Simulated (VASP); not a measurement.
RuBrCl, 3 atoms in the cell. The cell holds a slab with vacuum, 3 atoms: a = 3.607 Å, b = 3.607 Å, c = 29.956 Å, α = 90.00°, β = 90.00°, γ = 120.00°. 

- Program: VASP 6.6.1
- Task: single point
- Functional: LDA
- Potentials or basis: VASP PAW LDA potentials, release 64 (Ru_pv, Cl, Br)
- Cutoff: 520 eV
- k mesh: 12 × 12 × 1
- Occupations: fermi-dirac, width 0.02 eV
- Spin: no spin polarisation
- Dipole correction: yes
- Further INCAR settings: ALGO = Normal; EDIFF = 1e-06; NBANDS = 21

Potentials or basis: VASP PAW LDA potentials, release 64 (Ru_pv, Cl, Br).

The run is started by

```bash
$ cat potpaw_LDA.64/Ru_pv/POTCAR potpaw_LDA.64/Cl/POTCAR potpaw_LDA.64/Br/POTCAR > POTCAR
$ mpirun -np 1 vasp_std > vasp.out
```

Hardware: 1 thread of Oxide Virtual Turin-like Processor, on a shared host.

**Question.** How long does it take, and how much memory?

**Answer.** Run time: 5.8 min on 1 thread of Oxide Virtual Turin-like Processor (shared host), peak memory 0.38 GiB. Counts: scf iterations 24, k points 19.
